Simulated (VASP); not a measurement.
Wanted: the native input for a VASP 6.6.1 run.

| Quantity | Value |
| --- | --- |
| Task | electric field gradients |
| Functional | PBEsol |
| Potentials or basis | VASP PAW PBE potentials, release 64 (K_sv, Ta_pv, O) |
| Cutoff | 520 eV |
| k mesh | 6 × 6 × 6 |
| Occupations | fermi-dirac, width 0.02 eV |
| Spin | no spin polarisation |
| Dipole correction | no |
| Further INCAR settings | ALGO = Normal; EDIFF = 1e-08; NBANDS = 27 |

The structure of KTaO3 lies in POSCAR:

```
KTaO3
1.0
    3.9883000000      0.0000000000      0.0000000000
    0.0000000000      3.9883000000      0.0000000000
    0.0000000000      0.0000000000      3.9883000000
K Ta O
1 1 3
Direct
    0.5000000000      0.5000000000      0.5000000000
    0.0000000000      0.0000000000      0.0000000000
    0.5000000000      0.0000000000      0.0000000000
    0.0000000000      0.5000000000      0.0000000000
    0.0000000000      0.0000000000      0.5000000000
```

One way to write it, as run:

INCAR

```
SYSTEM = KTaO3
  PREC = Accurate
  ENCUT = 520
  EDIFF = 1E-8
  ISMEAR = -1
  SIGMA = 0.02
  LREAL = .FALSE.
  LASPH = .TRUE.
  NELM = 120
  ALGO = Normal
  ISIF = 2
  LWAVE = .FALSE.
  LCHARG = .FALSE.
  GGA = PS
  LEFG = .TRUE.
  NBANDS = 27
  GGA_COMPAT = .FALSE.
```

KPOINTS

```
Automatic mesh
0
G
  6 6 6
  0 0 0
```

Potentials or basis: VASP PAW PBE potentials, release 64 (K_sv, Ta_pv, O).

The run is started by

```sh
$ cat potpaw_PBE.64/K_sv/POTCAR potpaw_PBE.64/Ta_pv/POTCAR potpaw_PBE.64/O/POTCAR > POTCAR
$ mpirun -np 1 vasp_std > vasp.out
```

It gave:

```
Pressure                                : 0.3 GPa
Band gap on the k mesh                  : 2.08 eV (least direct gap 2.71 eV)
Largest electric field gradient by atom : K -0.0; Ta -0.0; O +18.0 V/Å²
```

Caveat: without QUAD_EFG the Cq values of the log hold for a quadrupole moment of 1 mb, not for the nuclei; the PAW data sets were made with another functional, which shifts forces and pressure a little; spin-orbit coupling is left out, which moves the levels of the heavy elements.

It took 80 s on 1 thread of Intel Xeon 8259CL, with other jobs on the host, peak memory 0.19 GiB.
